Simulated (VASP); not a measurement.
# Fe2O3 (R-3c) in VASP: notebook, part 2 of 2

VASP 6.6.1.

## (4) Relaxation of cell and atoms, revPBE, collinear spin, ferromagnetic start

This run uses another cell than the first one, of 10.09 Å³/atom.

INCAR

```
  ALGO = Normal
  EDIFF = 1E-7
  EDIFFG = -0.01
  ENCUT = 600
  GGA = RE
  GGA_COMPAT = F
  IBRION = 2
  ISIF = 3
  ISMEAR = -1
  ISPIN = 2
  KPAR = 4
  LASPH = T
  LCHARG = F
  LMAXMIX = 4
  LORBIT = 11
  LREAL = F
  LWAVE = F
  MAGMOM = 3 3 3 3 0 0 0 0 0 0
  NELM = 200
  NELMIN = 4
  NSW = 60
  PREC = Accurate
  SIGMA = 0.05
```

KPOINTS

```
k-points
0
Gamma
  7 7 7
```

POSCAR

```
Fe2O3
1.0
    2.5190000000      1.4543453281      4.5906666667
   -2.5190000000      1.4543453281      4.5906666667
    0.0000000000     -2.9086906562      4.5906666667
Fe O
4 6
Direct
    0.3553000000      0.3553000000      0.3553000000
    0.1447000000      0.1447000000      0.1447000000
    0.6447000000      0.6447000000      0.6447000000
    0.8553000000      0.8553000000      0.8553000000
    0.5559000000      0.2500000000      0.9441000000
    0.2500000000      0.9441000000      0.5559000000
    0.9441000000      0.5559000000      0.2500000000
    0.4441000000      0.7500000000      0.0559000000
    0.7500000000      0.0559000000      0.4441000000
    0.0559000000      0.4441000000      0.7500000000
```

Potentials or basis: VASP PAW PBE potentials, release 64 (Fe, O).

The run is started by

```bash
cat potpaw_PBE.64/Fe/POTCAR potpaw_PBE.64/O/POTCAR > POTCAR
mpirun -np 4 vasp_std > vasp.out
```

OUTCAR:

```text
EDIFF = 1E-7
   EDIFFG = -0.01
   ENCUT = 600
   GGA = RE
   IBRION = 2
   ISIF = 3
   ISMEAR = -1
   ISPIN = 2
   LASPH = T
   LORBIT = 11
   LREAL = F
   NELM = 200
   NELMIN = 4
   NSW = 60
   PREC = Accurate

 ion  position               nearest neighbor table
   1  0.355  0.355  0.355-   9 1.95  10 1.95   8 1.95   7 2.12   5 2.12   6 2.12   2 2.90   3 2.97
                             3 2.97   3 2.97
   2  0.145  0.145  0.145-   8 1.95  10 1.95   9 1.95   7 2.12   5 2.12   6 2.12   1 2.90   4 2.97
                             4 2.97   4 2.97
   3  0.645  0.645  0.645-   6 1.95   7 1.95   5 1.95  10 2.12   9 2.12   8 2.12   4 2.90   1 2.97
                             1 2.97   1 2.97
   4  0.855  0.855  0.855-   5 1.95   7 1.95   6 1.95  10 2.12   9 2.12   8 2.12   3 2.90   2 2.97
                             2 2.97   2 2.97
[... 1644 lines left out ...]
 spin component 2

 k-point     1 :       0.0000    0.0000    0.0000
  band No.  band energies     occupation
      1     -15.5344      1.00000
      2     -13.7509      1.00000
      3     -13.7089      1.00000
      4     -13.7089      1.00000
      5     -13.5887      1.00000
      6     -13.5887      1.00000
[... 1204 lines left out ...]
  FREE ENERGIE OF THE ION-ELECTRON SYSTEM (eV)
  ---------------------------------------------------
  free  energy   TOTEN  =       -70.7099020483 eV

  energy  without entropy=      -70.6368451171  energy(sigma->0) =      -70.67337358

 reached required accuracy - stopping structural energy minimisation

 total charge

# of ion       s       p       d       tot
------------------------------------------
    1        0.396   0.623   6.270   7.289
    2        0.396   0.623   6.270   7.289
    3        0.396   0.623   6.270   7.289
    4        0.396   0.623   6.270   7.289
    5        1.561   3.448   0.000   5.009
    6        1.561   3.448   0.000   5.009
    7        1.561   3.448   0.000   5.009
    8        1.561   3.448   0.000   5.009
    9        1.561   3.448   0.000   5.009
   10        1.561   3.448   0.000   5.009
--------------------------------------------------
tot         10.952  23.182  25.079  59.213

 magnetization (x)

# of ion       s       p       d       tot
------------------------------------------
    1        0.007   0.009   0.937   0.953
    2        0.007   0.009   0.937   0.953
    3        0.007   0.009   0.937   0.953
    4        0.007   0.009   0.937   0.953
    5        0.000   0.022   0.000   0.023
    6        0.000   0.022   0.000   0.023
    7        0.000   0.022   0.000   0.023
    8        0.000   0.022   0.000   0.023
    9        0.000   0.022   0.000   0.023
   10        0.000   0.022   0.000   0.023
--------------------------------------------------
tot          0.028   0.171   3.749   3.947
```

CONTCAR:

```text
Fe2O3
   1.00000000000000
     2.4070625096014373    1.3897181878844576    4.4633286826625485
    -2.4070625096014373    1.3897181878844576    4.4633286826625485
    -0.0000000000000000   -2.7794363757689151    4.4633286826625485
  Fe              O
     4     6
Direct
     0.3456339176363772    0.3456339176363772    0.3456339176363772
     0.1543660823636226    0.1543660823636226    0.1543660823636226
     0.6543660823636224    0.6543660823636224    0.6543660823636224
     0.8456339176363776    0.8456339176363776    0.8456339176363776
     0.5626428458613664    0.2499999999999993    0.9373571541386342
     0.2500000000000007    0.9373571541386337    0.5626428458613658
     0.9373571541386327    0.5626428458613673    0.2500000000000000
     0.4373571541386335    0.7500000000000006    0.0626428458613658
     0.7499999999999994    0.0626428458613664    0.4373571541386341
     0.0626428458613671    0.4373571541386329    0.7500000000000000

  0.00000000E+00  0.00000000E+00  0.00000000E+00
  0.00000000E+00  0.00000000E+00  0.00000000E+00
  0.00000000E+00  0.00000000E+00  0.00000000E+00
  0.00000000E+00  0.00000000E+00  0.00000000E+00
  0.00000000E+00  0.00000000E+00  0.00000000E+00
  0.00000000E+00  0.00000000E+00  0.00000000E+00
  0.00000000E+00  0.00000000E+00  0.00000000E+00
  0.00000000E+00  0.00000000E+00  0.00000000E+00
  0.00000000E+00  0.00000000E+00  0.00000000E+00
  0.00000000E+00  0.00000000E+00  0.00000000E+00
```

It took 78 min on 4 MPI ranks of Intel Xeon 6975P-C (Granite Rapids), shared host; peak memory 0.69 GiB.

Results:

| Item | Value |
| --- | --- |
| Free energy | -70.7099 eV |
| Relaxed volume | 8.96 Å³/atom |
| Relaxed cell | a = 5.258 Å, b = 5.258 Å, c = 5.258 Å, α = 54.49°, β = 54.49°, γ = 54.49° |
| Space group after relaxing (to 0.1 Å) | R-3c (No. 167) |
| Energy gained by relaxing | 62.3 meV/atom |
| Ionic steps | 30 |
| Pressure after relaxing | 0.0 GPa |
| Largest force after relaxing | 0.007 eV/Å |
| Band gap on the k mesh | zero (filled and empty bands overlap) |
| Net moment | 4.00 μB per cell |
| Site moments | Fe +0.95; O +0.02 μB |
| Valence electrons inside the program's atomic spheres | Fe 7.29; O 5.01 |

Forces on the atoms (eV/Å):
```
Fe   0.000  0.000  0.001
Fe   0.000  0.000 -0.001
Fe   0.000  0.000 -0.001
Fe   0.000  0.000  0.001
O    0.003  0.006  0.000
O    0.003 -0.006  0.000
O   -0.007  0.000  0.000
O   -0.003 -0.006  0.000
O   -0.003  0.006  0.000
O    0.007  0.000  0.000
```

The path:
```tsv
step	energy change (eV)	largest force (eV/Å)	pressure (GPa)	volume (Å³)
1	0.0000	0.8399	0.99	100.91
2	-0.1133	0.5159	-1.13	101.82
3	-0.1627	0.1970	-2.95	102.95
4	-0.2489	0.2176	-2.93	100.09
5	-0.3246	1.2362	-0.17	91.76
6	-0.3397	0.3738	-3.99	96.89
7	-0.3788	0.7273	-3.88	94.30
8	-0.4273	0.7412	-1.13	92.09
9	-0.4303	0.7469	-0.18	91.50
10	-0.4640	0.5085	-0.23	91.58
11	-0.4956	0.0906	-0.14	91.76
12	-0.4957	0.0926	-0.14	91.77
13	-0.4968	0.0663	-0.14	91.72
14	-0.4980	0.0188	-0.21	91.60
15	-0.4987	0.0261	-0.35	91.47
16	-0.5035	0.0418	-0.42	91.06
17	-0.5995	0.1206	-2.10	90.25
18	-0.6118	0.1361	2.86	88.63
19	-0.6170	0.1267	1.05	89.20
20	-0.6172	0.1247	1.14	89.17
21	-0.6175	0.1203	1.37	89.10
22	-0.6173	0.1119	1.83	88.96
23	-0.6175	0.1178	1.51	89.06
24	-0.6181	0.1121	1.44	89.08
25	-0.6196	0.0955	1.18	89.17
26	-0.6219	0.0630	0.72	89.33
27	-0.6233	0.0154	-0.20	89.67
28	-0.6234	0.0188	-0.06	89.62
29	-0.6234	0.0162	-0.05	89.61
30	-0.6234	0.0070	0.00	89.58
```

Final structure:
```
Fe O
1.0
     2.40706    1.38972    4.46333
    -2.40706    1.38972    4.46333
     0.00000   -2.77944    4.46333
Fe O
4 6
Direct
  0.34563 0.34563 0.34563
  0.15437 0.15437 0.15437
  0.65437 0.65437 0.65437
  0.84563 0.84563 0.84563
  0.56264 0.25000 0.93736
  0.25000 0.93736 0.56264
  0.93736 0.56264 0.25000
  0.43736 0.75000 0.06264
  0.75000 0.06264 0.43736
  0.06264 0.43736 0.75000
```

Levels at points of the mesh, in eV from the Fermi level:
Spin up:
| k point | band 32 | band 33 | band 34 | band 35 | band 36 | band 37 | band 38 | band 39 | band 40 | band 41 |
| --- | --- | --- | --- | --- | --- | --- | --- | --- | --- | --- |
| (0.00, 0.00, 0.00) | -1.46 | -1.09 | -0.70 | -0.59 | -0.59 | 0.38 | 0.38 | 0.57 | 0.57 | 2.16 |
Spin down:
```tsv
k point	band 29	band 30	band 31	band 32	band 33	band 34	band 35	band 36
(0.00, 0.00, 0.00)	-0.76	-0.64	-0.64	-0.27	0.28	0.28	0.47	0.89
```

Caveat: the PAW data sets were made with another functional, which shifts forces and pressure a little; semilocal functionals often make such compounds metallic where correlation or magnetic order opens a gap, which also shifts bond lengths; the run started ferromagnetic, and an antiferromagnetic order may lie lower in energy. With open d or f shells a metallic result of revPBE can be an artefact of self-interaction; +U or a hybrid may open a gap.

## (5) Single point, RPBE, collinear spin, ferromagnetic start

This run uses another cell than the first one, of 9.26 Å³/atom.

INCAR

```
ALGO = Normal
EDIFF = 1E-6
ENCUT = 600
GGA = RP
GGA_COMPAT = F
ISIF = 2
ISMEAR = -1
ISPIN = 2
LASPH = T
LCHARG = F
LMAXMIX = 4
LORBIT = 11
LREAL = F
LWAVE = F
MAGMOM = 3 3 3 3 0 0 0 0 0 0
NBANDS = 49
NELM = 200
PREC = Accurate
SIGMA = 0.05
```

KPOINTS is that of step 4.

POSCAR

```
Fe2O3
1.0
    2.4017892518      1.3866736710      4.6353457225
   -2.4017892518      1.3866736710      4.6353457225
    0.0000000000     -2.7733473421      4.6353457225
Fe O
4 6
Direct
    0.3437996380      0.3437996380      0.3437996380
    0.1562003620      0.1562003620      0.1562003620
    0.6562003620      0.6562003620      0.6562003620
    0.8437996380      0.8437996380      0.8437996380
    0.5675388292      0.2500000000      0.9324611708
    0.2500000000      0.9324611708      0.5675388292
    0.9324611708      0.5675388292      0.2500000000
    0.4324611708      0.7500000000      0.0675388292
    0.7500000000      0.0675388292      0.4324611708
    0.0675388292      0.4324611708      0.7500000000
```

The run is started by

```bash
cat potpaw_PBE.64/Fe/POTCAR potpaw_PBE.64/O/POTCAR > POTCAR
mpirun -np 1 vasp_std > vasp.out
```

Wall time 17 min (1 thread of Intel Xeon Platinum 8488C (Sapphire Rapids), shared host); peak memory 0.61 GiB.

It converged, with:

| Quantity | Value |
| --- | --- |
| Free energy | -69.8644 eV |
| Pressure | 0.8 GPa |
| Largest force | 0.016 eV/Å |
| Net moment | 7.51 μB per cell |
| Site moments | Fe +1.80; O +0.03 μB |
| Valence electrons inside the program's atomic spheres | Fe 7.17; O 5.00 |

Forces on the atoms (eV/Å):
```
Fe   0.000  0.000  0.016
Fe   0.000  0.000 -0.016
Fe   0.000  0.000 -0.016
Fe   0.000  0.000  0.016
O    0.004  0.007  0.000
O    0.004 -0.007  0.000
O   -0.008  0.000  0.000
O   -0.004 -0.007  0.000
O   -0.004  0.007  0.000
O    0.008  0.000  0.000
```

Stress tensor (GPa, compression positive):
```
0.81 0.00 0.00
0.00 0.81 0.00
0.00 0.00 0.67
```

Levels at points of the mesh, in eV from the Fermi level:
Spin up:
```csv
k point,band 35,band 36,band 37,band 38,band 39,band 40,band 41,band 42
"(0.00, 0.00, 0.00)",-1.11,-1.11,-0.34,-0.34,-0.07,-0.07,1.64,1.64
```
Spin down:
| k point | band 26 | band 27 | band 28 | band 29 | band 30 | band 31 | band 32 | band 33 | band 34 | band 35 |
| --- | --- | --- | --- | --- | --- | --- | --- | --- | --- | --- |
| (0.00, 0.00, 0.00) | -0.75 | -0.75 | -0.56 | -0.56 | -0.46 | -0.46 | 0.12 | 0.51 | 0.51 | 0.77 |

Caveat: the PAW data sets were made with another functional, which shifts forces and pressure a little; semilocal functionals often make such compounds metallic where correlation or magnetic order opens a gap, which also shifts bond lengths; the run started ferromagnetic, and an antiferromagnetic order may lie lower in energy. With open d or f shells a metallic result of RPBE can be an artefact of self-interaction; +U or a hybrid may open a gap.

## (6) Relaxation of cell and atoms, RPBE, collinear spin, ferromagnetic start

This run uses another cell than the first one, of 10.09 Å³/atom.

INCAR

```
PREC = Accurate ; ENCUT = 600
EDIFF = 1E-7 ; ISMEAR = -1
SIGMA = 0.05 ; LREAL = F
LASPH = T ; NELM = 200
ALGO = Normal ; ISIF = 3
LWAVE = F ; LCHARG = F
ISPIN = 2 ; MAGMOM = 3 3 3 3 0 0 0 0 0 0
LORBIT = 11 ; LMAXMIX = 4
GGA = RP ; IBRION = 2
NSW = 60 ; EDIFFG = -0.01
GGA_COMPAT = F ; NELMIN = 4
KPAR = 4
```

KPOINTS

```
regular mesh
0
Gamma
  7 7 7
```

POSCAR

```
Fe2O3
1.0
    2.5190000000      1.4543453281      4.5906666667
   -2.5190000000      1.4543453281      4.5906666667
    0.0000000000     -2.9086906562      4.5906666667
Fe O
4 6
Direct
    0.3553000000      0.3553000000      0.3553000000
    0.1447000000      0.1447000000      0.1447000000
    0.6447000000      0.6447000000      0.6447000000
    0.8553000000      0.8553000000      0.8553000000
    0.5559000000      0.2500000000      0.9441000000
    0.2500000000      0.9441000000      0.5559000000
    0.9441000000      0.5559000000      0.2500000000
    0.4441000000      0.7500000000      0.0559000000
    0.7500000000      0.0559000000      0.4441000000
    0.0559000000      0.4441000000      0.7500000000
```

Potentials or basis: VASP PAW PBE potentials, release 64 (Fe, O).

The run is started by

```bash
cat potpaw_PBE.64/Fe/POTCAR potpaw_PBE.64/O/POTCAR > POTCAR
mpirun -np 4 vasp_std > vasp.out
```

Wall time 27 min (4 MPI ranks of Intel Xeon 6975P-C (Granite Rapids), shared host); peak memory 0.66 GiB.

It converged, with:

- Free energy: -69.8911 eV
- Relaxed volume: 9.31 Å³/atom
- Relaxed cell: a = 5.410 Å, b = 5.410 Å, c = 5.410 Å, α = 52.81°, β = 52.81°, γ = 52.81°
- Space group after relaxing (to 0.1 Å): R-3c (No. 167)
- Energy gained by relaxing: 37.4 meV/atom
- Ionic steps: 17
- Pressure after relaxing: 0.0 GPa
- Largest force after relaxing: 0.003 eV/Å
- Net moment: 7.67 μB per cell
- Site moments: Fe +1.84; O +0.03 μB
- Valence electrons inside the program's atomic spheres: Fe 7.15; O 5.00

Forces in eV/Å, atoms in the order of the input:
```
Fe   0.000  0.000 -0.003
Fe   0.000  0.000  0.003
Fe   0.000  0.000  0.003
Fe   0.000  0.000 -0.003
O    0.000  0.001  0.000
O    0.000 -0.001  0.000
O   -0.001  0.000  0.000
O    0.000 -0.001  0.000
O    0.000  0.001  0.000
O    0.001  0.000  0.000
```

Stress tensor (GPa, compression positive):
```
 0.00  0.00  0.00
 0.00  0.00  0.00
 0.00  0.00 -0.11
```

The path:
| step | energy change (eV) | largest force (eV/Å) | pressure (GPa) | volume (Å³) |
| --- | --- | --- | --- | --- |
| 1 | 0.0000 | 0.8078 | 3.19 | 100.91 |
| 2 | -0.1187 | 0.4049 | -0.86 | 103.87 |
| 3 | -0.1282 | 0.2778 | -2.27 | 104.97 |
| 4 | -0.1799 | 0.1857 | -1.51 | 103.48 |
| 5 | -0.2282 | 0.1831 | -0.92 | 100.54 |
| 6 | -0.2306 | 0.2630 | -1.08 | 99.84 |
| 7 | -0.2979 | 0.1446 | -2.63 | 97.60 |
| 8 | -0.2534 | 0.5807 | 3.70 | 90.96 |
| 9 | -0.3462 | 0.1393 | -1.82 | 95.36 |
| 10 | -0.3525 | 0.2423 | -1.56 | 94.36 |
| 11 | -0.3425 | 0.1366 | 3.46 | 91.15 |
| 12 | -0.3634 | 0.2070 | 0.13 | 92.93 |
| 13 | -0.3726 | 0.0729 | -0.02 | 93.06 |
| 14 | -0.3727 | 0.0848 | -0.02 | 93.08 |
| 15 | -0.3739 | 0.0147 | 0.01 | 93.08 |
| 16 | -0.3739 | 0.0085 | 0.02 | 93.08 |
| 17 | -0.3742 | 0.0034 | -0.03 | 93.10 |

Final structure:
```cif
data_structure
_symmetry_space_group_name_H-M 'P 1'
_symmetry_Int_Tables_number 1
_cell_length_a 5.4105
_cell_length_b 5.4105
_cell_length_c 5.4105
_cell_angle_alpha 52.807
_cell_angle_beta 52.807
_cell_angle_gamma 52.807
_cell_volume 93.10
loop_
_atom_site_label
_atom_site_type_symbol
_atom_site_fract_x
_atom_site_fract_y
_atom_site_fract_z
_atom_site_occupancy
Fe1 Fe 0.34391 0.34391 0.34391 1
Fe2 Fe 0.15609 0.15609 0.15609 1
Fe3 Fe 0.65609 0.65609 0.65609 1
Fe4 Fe 0.84391 0.84391 0.84391 1
O1 O 0.56753 0.25000 0.93247 1
O2 O 0.25000 0.93247 0.56753 1
O3 O 0.93247 0.56753 0.25000 1
O4 O 0.43247 0.75000 0.06753 1
O5 O 0.75000 0.06753 0.43247 1
O6 O 0.06753 0.43247 0.75000 1
```

Levels at points of the mesh, in eV from the Fermi level:
Spin up:
| k point | band 34 | band 35 | band 36 | band 37 | band 38 | band 39 | band 40 | band 41 | band 42 | band 43 |
| --- | --- | --- | --- | --- | --- | --- | --- | --- | --- | --- |
| (0.00, 0.00, 0.00) | -1.21 | -1.12 | -1.12 | -0.36 | -0.36 | -0.08 | -0.08 | 1.61 | 1.61 | 1.67 |
Spin down:
```csv
k point,band 26,band 27,band 28,band 29,band 30,band 31,band 32,band 33,band 34,band 35
"(0.00, 0.00, 0.00)",-0.72,-0.72,-0.53,-0.53,-0.44,-0.44,0.15,0.53,0.53,0.80
```

Caveat: the PAW data sets were made with another functional, which shifts forces and pressure a little; semilocal functionals often make such compounds metallic where correlation or magnetic order opens a gap, which also shifts bond lengths; the run started ferromagnetic, and an antiferromagnetic order may lie lower in energy. With open d or f shells a metallic result of RPBE can be an artefact of self-interaction; +U or a hybrid may open a gap.

## (7) Overview

| task | level | cell | gap on the mesh (eV) | pressure (GPa) | moment (μB) | relaxed volume (Å³/atom) | largest force (eV/Å) |
| --- | --- | --- | --- | --- | --- | --- | --- |
| single point | BLYP+D3(BJ) | a = 5.222 Å, angles 54.6°, 10 atoms, atomic positions A | none | 1.5 | 4.00 | - | 0.03 |
| single point | PBE+D3(BJ) | a = 5.199 Å, angles 54.3°, 10 atoms, atomic positions B | none | 1.5 | 4.00 | - | 0.04 |
| relaxation of cell and atoms | revPBE | relaxed from a = 5.435 Å, angles 55.2°, 10 atoms, atomic positions C | none | 0.0 | 4.00 | 8.96 | 0.01 |
| single point | RPBE | a = 5.402 Å, angles 52.8°, 10 atoms, atomic positions D | none | 0.8 | 7.51 | - | 0.02 |
| relaxation of cell and atoms | RPBE | relaxed from a = 5.435 Å, angles 55.2°, 10 atoms, atomic positions C | none | 0.0 | 7.67 | 9.31 | - |

Alike in all rows: potentials or basis VASP PAW PBE potentials, release 64 (Fe, O); spin collinear, ferromagnetic start; k mesh 7 × 7 × 7; cutoff (eV) 600; smearing fermi-dirac 0.05 eV.

Caveats: semilocal functionals often make such compounds metallic where correlation or magnetic order opens a gap, which also shifts bond lengths; the run started ferromagnetic, and an antiferromagnetic order may lie lower in energy; the PAW data sets were made with another functional, which shifts forces and pressure a little (at least some runs).

Absolute energies hang on the potentials; compare differences alone.
